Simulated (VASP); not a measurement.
Here is a VASP 6.6.1 calculation.

The input INCAR:

```
SYSTEM = CdF2
ALGO = Normal
DIPOL = 0.5 0.5 0.315
EDIFF = 1E-6
ENCUT = 520
GGA = PE
IDIPOL = 3
ISIF = 2
ISMEAR = -1
LASPH = .TRUE.
LCHARG = .FALSE.
LDIPOL = .TRUE.
LREAL = .FALSE.
LWAVE = .FALSE.
NBANDS = 20
NELM = 100
PREC = Accurate
SIGMA = 0.02
```

The input KPOINTS:

```
k-points
0
G
  12 12 1
  0 0 0
```

POSCAR

```
CdF2
1.0
    3.3407233236      0.0000000000      0.0000000000
   -1.6703616618      2.8931512652      0.0000000000
    0.0000000000      0.0000000000     28.5868290424
Cd F
1 2
Direct
    0.3333333333      0.6666666667      0.3148303013
    0.6666666667      0.3333333333      0.3585786556
    0.6666666667      0.3333333333      0.2710819469
```

Potentials or basis: VASP PAW PBE potentials, release 64 (Cd, F).

Command:

```console
$ cat potpaw_PBE.64/Cd/POTCAR potpaw_PBE.64/F/POTCAR > POTCAR
$ mpirun -np 1 vasp_std > vasp.out
```

(1) Predict the largest force.

(2) What does it give for the band gap on the k mesh?

## Answers

(1) 0.082 eV/Å.

(2) 2.92 eV (least direct gap 3.30 eV).

Time and hardware: the PBE single point behind this (3 atoms in its input) took 3.8 min (wall time) on one MPI rank of virtual AMD Turin. The host was shared with other jobs.
